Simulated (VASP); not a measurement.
# Au in VASP: single point with PBE+D3(BJ)

Aim: the single point of Au with PBE+D3(BJ).

All numbers are computed with VASP 6.6.1; they aren't measurements. Logs are shortened: lines on timing, memory, paths and dates and some standing lists are left out, and cuts for length are marked.

### 1 The cell of the first run

The cell holds a slab with vacuum, 3 atoms: a = 2.894 Å, b = 2.894 Å, c = 28.638 Å, α = 90.00°, β = 90.00°, γ = 120.00°.

### 2 Single point, PBE+D3(BJ)

File INCAR:

```
SYSTEM = Au
ALGO = Normal
DIPOL = 0.5 0.5 0.328
EDIFF = 1E-6
ENCUT = 400
GGA = PE
GGA_COMPAT = .FALSE.
IDIPOL = 3
ISIF = 2
ISMEAR = 1
IVDW = 12
LASPH = .TRUE.
LCHARG = .TRUE.
LDIPOL = .TRUE.
LELF = .TRUE.
LREAL = .FALSE.
LVACPOTAV = .TRUE.
LVHAR = .TRUE.
LWAVE = .FALSE.
NBANDS = 24
NELM = 120
NELMDL = -8
PREC = Accurate
SIGMA = 0.1
```

File KPOINTS:

```
k-points
0
G
  15 15 1
  0 0 0
```

File POSCAR:

```
Au
1.0
    2.8939869314      0.0000000000      0.0000000000
   -1.4469934657      2.5062662008      0.0000000000
    0.0000000000      0.0000000000     28.6380180325
Au
3
Direct
    0.0000000000      0.0000000000      0.2444303231
    0.6666666667      0.3333333333      0.3284083795
    0.3333333333      0.6666666667      0.4121430571
```

Potentials or basis: VASP PAW PBE potentials, release 64 (Au).

Launch:

```
$ cat potpaw_PBE.64/Au/POTCAR > POTCAR
$ mpirun -np 1 vasp_std > vasp.out
```

OUTCAR:

```text
SYSTEM = Au
   EDIFF = 1E-6
   ENCUT = 400
   GGA = PE
   ISIF = 2
   ISMEAR = 1
   IVDW = 12
   LASPH = .TRUE.
   LREAL = .FALSE.
   NELM = 120
   NELMDL = -8
   PREC = Accurate
 IVDW          = 12

 ion  position               nearest neighbor table
   1  0.000  0.000  0.244-   2 2.93   2 2.93   2 2.93
   2  0.667  0.333  0.328-   3 2.92   3 2.92   3 2.92   1 2.93   1 2.93   1 2.93
   3  0.333  0.667  0.412-   2 2.92   2 2.92   2 2.92

  LATTYP: Found a hexagonal cell.
 ALAT       =     2.8939869314
 C/A-ratio  =     9.8956970820

  Lattice vectors:

 A1 = (   2.8939869314,   0.0000000000,   0.0000000000)
 A2 = (  -1.4469934657,   2.5062662008,   0.0000000000)
 A3 = (   0.0000000000,   0.0000000000,  28.6380180325)

Analysis of symmetry for initial positions (statically):
=====================================================================
 Subroutine PRICEL returns:
 Original cell was already a primitive cell.

 Routine SETGRP: Setting up the symmetry group for a
 hexagonal supercell.

 Subroutine GETGRP returns: Found  6 space group operations
 (whereof  6 operations were pure point group operations)
 out of a pool of 24 trial point group operations.

The static configuration has the point symmetry C_3v.

Analysis of symmetry for dynamics (positions and initial velocities):
=====================================================================
 Subroutine PRICEL returns:
 Original cell was already a primitive cell.

 Routine SETGRP: Setting up the symmetry group for a
 hexagonal supercell.

 Subroutine GETGRP returns: Found  6 space group operations
 (whereof  6 operations were pure point group operations)
 out of a pool of 24 trial point group operations.

The dynamic configuration has the point symmetry C_3v.

 Subroutine INISYM returns: Found  6 space group operations
 (whereof  6 operations are pure point group operations),
 and found     1 'primitive' translations

----------------------------------------------------------------------------------------

                                     Primitive cell

  volume of cell :     207.7145

  direct lattice vectors                    reciprocal lattice vectors
     2.893986931  0.000000000  0.000000000     0.345544062  0.199499957  0.000000000
    -1.446993466  2.506266201  0.000000000     0.000000000  0.398999915  0.000000000
     0.000000000  0.000000000 28.638018032     0.000000000  0.000000000  0.034918618

  length of vectors
     2.893986931  2.893986931 28.638018032     0.398999915  0.398999915  0.034918618

  position of ions in fractional coordinates (direct lattice)
     0.000000000  0.000000000  0.244430323
     0.666666667  0.333333333  0.328408379
     0.333333333  0.666666667  0.412143057

  ion indices of the primitive-cell ions
   primitive index   ion index
                 1           1
                 2           2
                 3           3

----------------------------------------------------------------------------------------

 KPOINTS: k-points

Automatic generation of k-mesh.
 Grid dimensions read from file:
 generate k-points for:   15   15    1

 Generating k-lattice:

  Cartesian coordinates                     Fractional coordinates (reciprocal lattice)
     0.023036271  0.013299997  0.000000000     0.066666667  0.000000000  0.000000000
     0.000000000  0.026599994  0.000000000     0.000000000  0.066666667  0.000000000
     0.000000000  0.000000000  0.034918618     0.000000000  0.000000000  1.000000000

  Length of vectors
     0.026599994  0.026599994  0.034918618

  Shift w.r.t. Gamma in fractional coordinates (k-lattice)
     0.000000000  0.000000000  0.000000000

 Subroutine IBZKPT returns following result:
 ===========================================

 Found     27 irreducible k-points:

 Following reciprocal coordinates:
            Coordinates               Weight
  0.000000  0.000000  0.000000      1.000000
  0.066667  0.000000  0.000000      6.000000
  0.133333 -0.000000  0.000000      6.000000
  0.200000 -0.000000  0.000000      6.000000
  0.266667 -0.000000  0.000000      6.000000
  0.333333  0.000000  0.000000      6.000000
[... 16 lines left out ...]
  0.333333  0.200000  0.000000     12.000000
  0.400000  0.200000  0.000000      6.000000
 [... further k-points ...]
   k-points           NKPTS =     27   k-points in BZ     NKDIM =     27   number of bands    NBANDS=     24
   number of dos      NEDOS =    301   number of ions     NIONS =      3
   total plane-waves  NPLWV =  76800
   dimension x,y,z NGX =    20 NGY =   20 NGZ =  192
   dimension x,y,z NGXF=    40 NGYF=   40 NGZF=  384
   ions per type =               3
   NGX,Y,Z   is equivalent  to a cutoff of  11.49, 11.49, 11.15 a.u.
   NGXF,Y,Z  is equivalent  to a cutoff of  22.98, 22.98, 22.29 a.u.
 SYSTEM =  Au
   PREC   = accura    normal or accurate (medium, high low for compatibility)
   ISTART =      0    job   : 0-new  1-cont  2-samecut
   ICHARG =      2    charge: 1-file 2-atom 10-const
   ISPIN  =      1    spin polarized calculation?
   LNONCOLLINEAR =      F non collinear calculations
   LSORBIT =      F    spin-orbit coupling
   LASPH  =      T    aspherical Exc in radial PAW
   ENCUT  =  400.0 eV  29.40 Ry    5.42 a.u.   4.72  4.72 46.70*2*pi/ulx,y,z
   NELM   =    120;   NELMIN=  2; NELMDL= -8     # of ELM steps
   EDIFF  = 0.1E-05   stopping-criterion for ELM
   LREAL  =      F    real-space projection
   EDIFFG = 0.1E-04   stopping-criterion for IOM
   NSW    =      0    number of steps for IOM
   IBRION =     -1    ionic relax: 0-MD 1-quasi-New 2-CG
   NFREE  =      0    steps in history (QN), initial steepest desc. (CG)
   ISIF   =      2    stress and relaxation
   ISYM   =      2    0-nonsym 1-usesym 2-fastsym
   POTIM  = 0.5000    time-step for ionic-motion
   TEBEG  =    0.0;   TEEND  =   0.0 temperature during run
   PSTRESS=    0.0 pullay stress
   NELECT =      33.0000    total number of electrons
   NUPDOWN=      -1.0000    fix difference up-down
   EMIN   =  10.00;   EMAX   =-10.00  energy-range for DOS
   EFERMI =   0.00;   METHOD = LEGACY
   ISMEAR =     1;   SIGMA  =   0.10  broadening in eV -4-tet -1-fermi 0-gaus
   EFERMI_NEDOS =   21; number of points for ismear=-14 and -15
   IALGO  =     38    algorithm
   IMIX   =      4    mixing-type and parameters
     AMIX     =   0.40;   BMIX     =  1.00
     AMIX_MAG =   1.60;   BMIX_MAG =  1.00
  volume/ion in A,a.u.               =      69.24       467.24
  Fermi-wavevector in a.u.,A,eV,Ry     =   0.886660  1.675545 10.696443  0.786166
  Thomas-Fermi vector in A             =   2.007856
   LORBIT       =      0    0 simple, 1 ext, 2 COOP (PROOUT), +10 PAW based schemes
   GGA     = PE    functional components
   LHFCALC =     F    Hartree Fock is set to
   AEXX    =    0.0000 exact exchange contribution
   IVDW    =    12    specifies the selected vdW correction
   LEPSILON=     F    determine dielectric tensor
   LRPA    =     F    only Hartree local field effects (RPA)
 non-spin polarized calculation
 Methfessel and Paxton  Order N= 1 SIGMA  =   0.10
  energy-cutoff  :      400.00
  volume of cell :      207.71
 maximum number of plane-waves:      3799
 NGX is ok and might be reduce to    20

 dipolmoment           0.000000      0.000000      0.000013 electrons x Angstroem

 number of electron      33.0000005 magnetization

 dipolmoment           0.000000      0.000000     -0.000116 electrons x Angstroem

 Free energy of the ion-electron system (eV)
  ---------------------------------------------------
  ext. energy  EPLUGINS =         0.00000000
  ---------------------------------------------------
  free energy    TOTEN  =        -9.06926060 eV

  energy without entropy =       -9.06739041  energy(sigma->0) =       -9.06863720

 E-fermi :  -1.6334     XC(G=0):  -3.7518

 val. band max:       -1.6534086154   @ k =   0.1333   0.1333   0.0000
 cond. band min:      -1.5877175325   @ k =   0.2000   0.0667   0.0000
 fundamental gap:      0.0656910830
 Fermi energy:        -1.6333824175

 k-point     1 :       0.0000    0.0000    0.0000
  band No.  band energies     occupation
      1     -10.3963      2.00000
      2      -8.9011      2.00000
      3      -8.4710      2.00000
      4      -6.0814      2.00000
      5      -5.9071      2.00000
      6      -5.9071      2.00000
[... 16 lines left out ...]
     23       4.3697      0.00000
     24       4.5629      0.00000

 k-point     2 :       0.0667    0.0000    0.0000
  band No.  band energies     occupation
      1     -10.2606      2.00000
      2      -8.7642      2.00000
      3      -8.3478      2.00000
      4      -6.0738      2.00000
      5      -6.0017      2.00000
      6      -5.8350      2.00000
[... 16 lines left out ...]
     23       4.4777      0.00000
     24       4.6565      0.00000

 k-point     3 :       0.1333   -0.0000    0.0000
  band No.  band energies     occupation
      1      -9.8702      2.00000
      2      -8.3825      2.00000
      3      -8.0091      2.00000
      4      -6.2446      2.00000
      5      -6.1164      2.00000
      6      -5.9972      2.00000
[... 16 lines left out ...]
     23       4.8017      0.00000
     24       4.9405      0.00000
[... 514 lines left out ...]
 k-point    23 :       0.3333    0.2000    0.0000
  band No.  band energies     occupation
      1      -7.3886      2.00000
      2      -7.3642      2.00000
      3      -7.1041      2.00000
      4      -6.6426      2.00000
      5      -6.4003      2.00000
      6      -6.0516      2.00000
[... 16 lines left out ...]
     23       7.4964      0.00000
     24       7.7952      0.00000

 k-point    24 :       0.4000    0.2000    0.0000
  band No.  band energies     occupation
      1      -7.3909      2.00000
      2      -7.3775      2.00000
      3      -7.1314      2.00000
      4      -6.6807      2.00000
      5      -6.4276      2.00000
      6      -5.9612      2.00000
[... 16 lines left out ...]
     23       7.6524      0.00000
     24       7.8991      0.00000

 [... further k-points ...]

------------------------ aborting loop because EDIFF is reached ----------------------------------------

 Edisp (eV)   -1.33779

 E8    (eV) :    -0.6284

  FORCE on cell =-STRESS in cart. coord.  units (eV):
  Direction    XX          YY          ZZ          XY          YZ          ZX
  --------------------------------------------------------------------------------------
  -------------------------------------------------------------------------------------
  Total      -2.32841    -2.32841    -0.01501     0.00000     0.00000    -0.00000
  in kB     -17.95991   -17.95991    -0.11581     0.00000     0.00000    -0.00000
  external pressure =      -12.01 kB  Pullay stress =        0.00 kB

 VOLUME and BASIS-vectors are now :
 -----------------------------------------------------------------------------
  energy-cutoff  :      400.00
  volume of cell :      207.71
      direct lattice vectors                 reciprocal lattice vectors
     2.893986931  0.000000000  0.000000000     0.345544062  0.199499957  0.000000000
    -1.446993466  2.506266201  0.000000000     0.000000000  0.398999915  0.000000000
     0.000000000  0.000000000 28.638018032     0.000000000  0.000000000  0.034918618

 POSITION                                       TOTAL-FORCE (eV/Angst)
 -----------------------------------------------------------------------------------
      0.00000      0.00000      7.00000        -0.000000      0.000000      0.007643
      1.44699      0.83542      9.40497         0.000000     -0.000000     -0.025194
     -0.00000      1.67084     11.80296        -0.000000      0.000000      0.017551
 -----------------------------------------------------------------------------------
    total drift:                               -0.000000     -0.000000     -0.000014

  FREE ENERGIE OF THE ION-ELECTRON SYSTEM (eV)
  ---------------------------------------------------
  free  energy   TOTEN  =       -10.4070515830 eV

  energy  without entropy=      -10.4051813935  energy(sigma->0) =      -10.40642819

 vacuum level on the upper side and lower side of the slab         3.549         3.551
```

Run time: 3.6 min. Hardware: 1 thread of Intel Xeon 8481C, shared host; peak memory 0.29 GiB.

What came out:

```
Free energy                : -10.4071 eV
Largest force              : 0.025 eV/Å
Band gap on the k mesh     : zero (an odd number of electrons rules out a gap without spin polarisation)
Dispersion energy per atom : -0.446 eV
```

Forces in eV/Å, atoms in the order of the input:
```
Au   0.000  0.000  0.008
Au   0.000  0.000 -0.025
Au   0.000  0.000  0.018
```

Caveat: spin-orbit coupling is left out, which moves the levels of the heavy elements.

The gap in the log of VASP goes by the Fermi energy; the results here count the filled bands.